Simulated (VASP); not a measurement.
# Al30Si (a cell with a defect) in VASP: a series of runs

Al30Si (a cell with a defect) is run at these levels: PBE+D3(BJ); tasks: single point.

Program: VASP 6.6.1. These are calculated values, not measurements. Logs are shortened: lines on timing, memory, paths and dates and some standing lists are left out, and cuts for length are marked.

### Step 1. The cell of the first run

The cell holds a defect, 31 atoms: a = 8.100 Å, b = 8.100 Å, c = 8.100 Å, α = 90.00°, β = 90.00°, γ = 90.00°.

### Step 2. Single point, PBE+D3(BJ)

Input file INCAR:

```
SYSTEM = Al30Si
PREC = Accurate
ENCUT = 520
EDIFF = 1E-6
ISMEAR = 0
SIGMA = 0.15
LREAL = Auto
LASPH = .TRUE.
NELM = 80
ALGO = Normal
ISIF = 2
LWAVE = .FALSE.
LCHARG = .FALSE.
GGA = PE
IVDW = 12
NBANDS = 68
```

Input file KPOINTS:

```
Automatic mesh
0
G
  3 3 3
  0 0 0
```

Input file POSCAR:

```
Al30Si
1.0
    8.1000000000      0.0000000000      0.0000000000
    0.0000000000      8.1000000000      0.0000000000
    0.0000000000      0.0000000000      8.1000000000
Al Si
30 1
Direct
    0.5017209729     -0.0001650554      0.0022295344
    0.7500000000      0.2477246408      0.0022753592
   -0.0017209729     -0.0001650554      0.0022295344
    0.2500000000      0.2497633576      0.0002366424
    0.4990090719      0.5004449427     -0.0003544580
    0.7500000000      0.7520622902      0.0007108170
    0.2500000000      0.0000971522      0.2499028478
    0.5017209729      0.2477704656      0.2501650554
    0.7500000000      0.5004789217      0.2517204967
    0.5058951936     -0.0017051190      0.4972690381
    0.7500000000      0.2492891830      0.4979377098
    0.7500000000     -0.0017204967      0.7495210783
    0.0009909281      0.5004449427     -0.0003544580
    0.2500000000      0.7495377694     -0.0004205730
   -0.0017209729      0.2477704656      0.2501650554
    0.2500000000      0.5001253700      0.2498339238
    0.5058951936      0.7527309619      0.2517051190
   -0.0058951936     -0.0017051190      0.4972690381
    0.2500000000      0.2504205730      0.5004622306
    0.5004524886      0.5013125035      0.5005033805
    0.2500000000      0.0001660762      0.7498746300
    0.4990090719      0.2503544580      0.7495550573
    0.7500000000      0.5017460763      0.7482539237
   -0.0058951936      0.7527309619      0.2517051190
   -0.0004524886      0.5013125035      0.5005033805
    0.2500000000      0.7495986640      0.5004013360
    0.0009909281      0.2503544580      0.7495550573
    0.2500000000      0.5006364780      0.7493635220
    0.5004524886      0.7494966195      0.7486874965
   -0.0004524886      0.7494966195      0.7486874965
    0.7500000000     -0.2504056094      0.5004056094
```

Potentials or basis: VASP PAW PBE potentials, release 64 (Al, Si).

Launch:

```bash
cat potpaw_PBE.64/Al/POTCAR potpaw_PBE.64/Si/POTCAR > POTCAR
mpirun -np 1 vasp_std > vasp.out
```

OUTCAR:

```text
SYSTEM = Al30Si
   PREC = Accurate
   ENCUT = 520
   EDIFF = 1E-6
   ISMEAR = 0
   LREAL = Auto
   LASPH = .TRUE.
   NELM = 80
   ISIF = 2
   GGA = PE
   IVDW = 12
 IVDW          = 12

 ion  position               nearest neighbor table
   1  0.502  1.000  0.002-   8 2.84   6 2.84   2 2.84  17 2.84   7 2.86  12 2.87   4 2.87  14 2.88
                            22 2.88  29 2.89  21 2.89
   2  0.750  0.248  0.002-   1 2.84   3 2.84   8 2.84  15 2.84  12 2.88   9 2.88  13 2.89   5 2.89
                            22 2.89  27 2.89  23 2.91
   3  0.998  1.000  0.002-  15 2.84   6 2.84   2 2.84  24 2.84   7 2.86  12 2.87   4 2.87  14 2.88
                            27 2.88  30 2.89  21 2.89
   4  0.250  0.250  0.000-   7 2.86   5 2.86  13 2.86  22 2.86  27 2.86  16 2.86  21 2.86   8 2.87
                            15 2.87   3 2.87   1 2.87  28 2.87
   5  0.499  0.500  1.000-  14 2.85  16 2.86  28 2.86   4 2.86  29 2.86  22 2.86  23 2.88   6 2.88
                             9 2.88   8 2.88   2 2.89  17 2.89
   6  0.750  0.752  0.001-  17 2.84  24 2.84   1 2.84   3 2.84  12 2.85  29 2.87  30 2.87   9 2.88
                             5 2.88  13 2.88  23 2.88
   7  0.250  0.000  0.250-   4 2.86   3 2.86   1 2.86   8 2.86  15 2.86  14 2.87  19 2.87  26 2.87
                            18 2.88  10 2.88  24 2.88  17 2.88
   8  0.502  0.248  0.250-   1 2.84  11 2.84   2 2.84  10 2.84   7 2.86   9 2.87   4 2.87  19 2.88
                             5 2.88  20 2.89  16 2.89
   9  0.750  0.500  0.252-  17 2.84  24 2.84  11 2.85  31 2.85  25 2.85  20 2.85  15 2.87   8 2.87
[... 31 lines left out ...]
  25  1.000  0.501  0.501-  30 2.84  23 2.85  31 2.85   9 2.85  26 2.86  28 2.86  27 2.86  24 2.87
                            16 2.87  19 2.87  11 2.87  15 2.89
  26  0.250  0.750  0.500-  28 2.85  25 2.86  20 2.86  29 2.86  30 2.86  16 2.86  21 2.86   7 2.87
                            18 2.89  10 2.89  17 2.89  24 2.89
  27  0.001  0.250  0.750-  19 2.85  21 2.86  28 2.86   4 2.86  25 2.86  13 2.86  23 2.88  11 2.88
                            12 2.88   3 2.88   2 2.89  18 2.89
  28  0.250  0.501  0.749-  26 2.85  19 2.86  14 2.86  13 2.86   5 2.86  22 2.86  27 2.86  20 2.86
                            25 2.86  29 2.86  30 2.86   4 2.87
  29  0.500  0.749  0.749-  20 2.84  23 2.85  31 2.85  12 2.85  26 2.86  28 2.86   5 2.86  10 2.87
                            21 2.87  14 2.87   6 2.87   1 2.89
  30  1.000  0.749  0.749-  25 2.84  23 2.85  31 2.85  12 2.85  26 2.86  28 2.86  13 2.86  18 2.87
                            21 2.87  14 2.87   6 2.87   3 2.89
  31  0.750  0.750  0.500-  10 2.82  17 2.82  18 2.82  24 2.82  23 2.84   9 2.85  12 2.85  20 2.85
                            25 2.85  29 2.85  30 2.85

  LATTYP: Found a simple cubic cell.
 ALAT       =     8.1000000000

  Lattice vectors:

 A1 = (   8.1000000000,   0.0000000000,   0.0000000000)
 A2 = (   0.0000000000,   8.1000000000,   0.0000000000)
 A3 = (   0.0000000000,   0.0000000000,   8.1000000000)

Analysis of symmetry for initial positions (statically):
=====================================================================
 Subroutine PRICEL returns:
 Original cell was already a primitive cell.

 Routine SETGRP: Setting up the symmetry group for a
 simple cubic supercell.

 Subroutine GETGRP returns: Found  4 space group operations
 (whereof  1 operations were pure point group operations)
 out of a pool of 48 trial point group operations.

The static configuration has the point symmetry C_1 .
 The point group associated with its full space group is C_2v.

Analysis of symmetry for dynamics (positions and initial velocities):
=====================================================================
 Subroutine PRICEL returns:
 Original cell was already a primitive cell.

 Routine SETGRP: Setting up the symmetry group for a
 simple cubic supercell.

 Subroutine GETGRP returns: Found  4 space group operations
 (whereof  1 operations were pure point group operations)
 out of a pool of 48 trial point group operations.

The dynamic configuration has the point symmetry C_1 .
 The point group associated with its full space group is C_2v.

 Subroutine INISYM returns: Found  4 space group operations
 (whereof  1 operations are pure point group operations),
 and found     1 'primitive' translations

----------------------------------------------------------------------------------------

                                     Primitive cell

  volume of cell :     531.4410

  direct lattice vectors                    reciprocal lattice vectors
[... 80 lines left out ...]
 generate k-points for:    3    3    3

 Generating k-lattice:

  Cartesian coordinates                     Fractional coordinates (reciprocal lattice)
     0.041152263  0.000000000  0.000000000     0.333333333  0.000000000  0.000000000
     0.000000000  0.041152263  0.000000000     0.000000000  0.333333333  0.000000000
     0.000000000  0.000000000  0.041152263     0.000000000  0.000000000  0.333333333

  Length of vectors
     0.041152263  0.041152263  0.041152263

  Shift w.r.t. Gamma in fractional coordinates (k-lattice)
     0.000000000  0.000000000  0.000000000

 Subroutine IBZKPT returns following result:
 ===========================================

 Found      8 irreducible k-points:

 Following reciprocal coordinates:
            Coordinates               Weight
  0.000000  0.000000  0.000000      1.000000
  0.333333  0.000000  0.000000      2.000000
  0.000000  0.333333  0.000000      4.000000
  0.333333  0.333333  0.000000      8.000000
  0.000000  0.333333  0.333333      2.000000
  0.000000 -0.333333  0.333333      2.000000
  0.333333  0.333333  0.333333      4.000000
 -0.333333 -0.333333  0.333333      4.000000
   k-points           NKPTS =      8   k-points in BZ     NKDIM =      8   number of bands    NBANDS=     68
   number of dos      NEDOS =    301   number of ions     NIONS =     31
   total plane-waves  NPLWV = 216000
   dimension x,y,z NGX =    60 NGY =   60 NGZ =   60
   dimension x,y,z NGXF=   120 NGYF=  120 NGZF=  120
   ions per type =              30   1
   NGX,Y,Z   is equivalent  to a cutoff of  12.31, 12.31, 12.31 a.u.
   NGXF,Y,Z  is equivalent  to a cutoff of  24.63, 24.63, 24.63 a.u.
 SYSTEM =  Al30Si
   PREC   = accura    normal or accurate (medium, high low for compatibility)
   ISTART =      0    job   : 0-new  1-cont  2-samecut
   ICHARG =      2    charge: 1-file 2-atom 10-const
   ISPIN  =      1    spin polarized calculation?
   LNONCOLLINEAR =      F non collinear calculations
   LSORBIT =      F    spin-orbit coupling
   LASPH  =      T    aspherical Exc in radial PAW
   ENCUT  =  520.0 eV  38.22 Ry    6.18 a.u.  15.06 15.06 15.06*2*pi/ulx,y,z
   NELM   =     80;   NELMIN=  2; NELMDL= -5     # of ELM steps
   EDIFF  = 0.1E-05   stopping-criterion for ELM
   LREAL  =      T    real-space projection
   EDIFFG = 0.1E-04   stopping-criterion for IOM
   NSW    =      0    number of steps for IOM
   IBRION =     -1    ionic relax: 0-MD 1-quasi-New 2-CG
   NFREE  =      0    steps in history (QN), initial steepest desc. (CG)
   ISIF   =      2    stress and relaxation
   ISYM   =      2    0-nonsym 1-usesym 2-fastsym
   POTIM  = 0.5000    time-step for ionic-motion
   TEBEG  =    0.0;   TEEND  =   0.0 temperature during run
   PSTRESS=    0.0 pullay stress
   NELECT =      94.0000    total number of electrons
   NUPDOWN=      -1.0000    fix difference up-down
   EMIN   =  10.00;   EMAX   =-10.00  energy-range for DOS
   EFERMI =   0.00;   METHOD = LEGACY
   ISMEAR =     0;   SIGMA  =   0.15  broadening in eV -4-tet -1-fermi 0-gaus
   EFERMI_NEDOS =   21; number of points for ismear=-14 and -15
   IALGO  =     38    algorithm
   IMIX   =      4    mixing-type and parameters
     AMIX     =   0.40;   BMIX     =  1.00
     AMIX_MAG =   1.60;   BMIX_MAG =  1.00
  volume/ion in A,a.u.               =      17.14       115.69
  Fermi-wavevector in a.u.,A,eV,Ry     =   0.918965  1.736593 11.490081  0.844497
  Thomas-Fermi vector in A             =   2.044106
   LORBIT       =      0    0 simple, 1 ext, 2 COOP (PROOUT), +10 PAW based schemes
   GGA     = PE    functional components
   LHFCALC =     F    Hartree Fock is set to
   AEXX    =    0.0000 exact exchange contribution
   IVDW    =    12    specifies the selected vdW correction
   LEPSILON=     F    determine dielectric tensor
   LRPA    =     F    only Hartree local field effects (RPA)
 non-spin polarized calculation
 Gauss-broadening in eV      SIGMA  =   0.15
  energy-cutoff  :      520.00
  volume of cell :      531.44
 maximum number of plane-waves:     14358
   NGX = 31   NGY = 31   NGZ = 31

 number of electron      94.0000001 magnetization

 Free energy of the ion-electron system (eV)
  ---------------------------------------------------
  ext. energy  EPLUGINS =         0.00000000
  ---------------------------------------------------
  free energy    TOTEN  =      -117.37575978 eV

  energy without entropy =     -117.27540767  energy(sigma->0) =     -117.32558373

 E-fermi :   7.5126     XC(G=0): -10.0430

 val. band max:        7.4682305878   @ k =  -0.3333  -0.3333   0.3333
 cond. band min:       7.5529285483   @ k =   0.0000  -0.3333   0.3333
 fundamental gap:      0.0846979605
 Fermi energy:         7.5125944710

 k-point     1 :       0.0000    0.0000    0.0000
  band No.  band energies     occupation
      1      -3.4834      2.00000
      2      -1.7991      2.00000
      3      -1.2246      2.00000
      4      -1.1792      2.00000
      5      -1.1668      2.00000
      6      -1.1353      2.00000
[... 485 lines left out ...]
     58       9.4482      0.00000
     59       9.5462      0.00000
 [bands above 59 left out]

------------------------ aborting loop because EDIFF is reached ----------------------------------------

 Edisp (eV)  -10.05809

 E8    (eV) :    -4.4836

  FORCE on cell =-STRESS in cart. coord.  units (eV):
  Direction    XX          YY          ZZ          XY          YZ          ZX
  --------------------------------------------------------------------------------------
  -------------------------------------------------------------------------------------
  Total     -16.61125   -15.23760   -15.23760     0.00000     0.26977     0.00000
  in kB     -50.07927   -45.93799   -45.93799     0.00000     0.81329     0.00000
  external pressure =      -47.32 kB  Pullay stress =        0.00 kB

 VOLUME and BASIS-vectors are now :
 -----------------------------------------------------------------------------
  energy-cutoff  :      520.00
  volume of cell :      531.44
      direct lattice vectors                 reciprocal lattice vectors
     8.100000000  0.000000000  0.000000000     0.123456790  0.000000000  0.000000000
     0.000000000  8.100000000  0.000000000     0.000000000  0.123456790  0.000000000
     0.000000000  0.000000000  8.100000000     0.000000000  0.000000000  0.123456790

 POSITION                                       TOTAL-FORCE (eV/Angst)
 -----------------------------------------------------------------------------------
      4.06394      8.09866      0.01806         0.000460     -0.000220      0.004488
      6.07500      2.00657      0.01843         0.000000     -0.004944      0.004944
      8.08606      8.09866      0.01806        -0.000460     -0.000220      0.004488
      2.02500      2.02308      0.00192         0.000000      0.000272     -0.000272
      4.04197      4.05360      8.09713        -0.005218      0.002815     -0.001767
      6.07500      6.09170      0.00576         0.000000      0.002576     -0.002767
[... 23 lines left out ...]
      8.09633      6.07092      6.06437         0.001632     -0.001790     -0.004858
      6.07500      6.07171      4.05329         0.000000      0.004748     -0.004748
 -----------------------------------------------------------------------------------
    total drift:                               -0.000000      0.014848     -0.014848

  FREE ENERGIE OF THE ION-ELECTRON SYSTEM (eV)
  ---------------------------------------------------
  free  energy   TOTEN  =      -127.4338489353 eV

  energy  without entropy=     -127.3334968238  energy(sigma->0) =     -127.38367288
```

Wall time 3.3 min (1 thread of Intel Xeon 6975P-C (Granite Rapids), shared host); peak memory 0.55 GiB.

Results:

| Item | Value |
| --- | --- |
| Free energy | -127.4338 eV |
| Pressure | -4.7 GPa |
| Largest force | 0.007 eV/Å |
| Band gap on the k mesh | zero (bands 47 and 48 overlap by 0.31 eV) |
| Dispersion energy per atom | -0.324 eV |

Forces in eV/Å, atoms in the order of the input:
```
Al   0.000  0.000  0.004
Al   0.000 -0.005  0.005
Al   0.000  0.000  0.004
Al   0.000  0.000  0.000
Al  -0.005  0.003 -0.002
Al   0.000  0.003 -0.003
Al   0.000 -0.003  0.003
Al   0.000 -0.004  0.000
Al   0.000 -0.006  0.005
Al   0.005  0.000  0.000
Al   0.000  0.003 -0.003
Al   0.000 -0.005  0.006
Al   0.005  0.003 -0.002
Al   0.000 -0.005 -0.001
Al   0.000 -0.004  0.000
Al   0.000  0.001  0.000
Al   0.005  0.000  0.000
Al  -0.005  0.000  0.000
Al   0.000  0.001  0.005
Al  -0.002  0.005  0.002
Al   0.000  0.000 -0.001
Al  -0.005  0.002 -0.003
Al   0.000  0.004 -0.004
Al  -0.005  0.000  0.000
Al   0.002  0.005  0.002
Al   0.000 -0.002  0.002
Al   0.005  0.002 -0.003
Al   0.000  0.004 -0.004
Al  -0.002 -0.002 -0.005
Al   0.002 -0.002 -0.005
Si   0.000  0.005 -0.005
```

Stress tensor (GPa, compression positive):
```
-5.01  0.00  0.00
 0.00 -4.59  0.08
 0.00  0.08 -4.59
```

Levels at points of the mesh, in eV from the Fermi level:
| k point | band 44 | band 45 | band 46 | band 47 | band 48 | band 49 | band 50 | band 51 |
| --- | --- | --- | --- | --- | --- | --- | --- | --- |
| (0.00, 0.00, 0.00) | -0.34 | -0.33 | 0.29 | 0.35 | 0.40 | 0.42 | 0.46 | 0.48 |

(Continued in part 2 of 2.)

The gap in the log of VASP goes by the Fermi energy; the results here count the filled bands.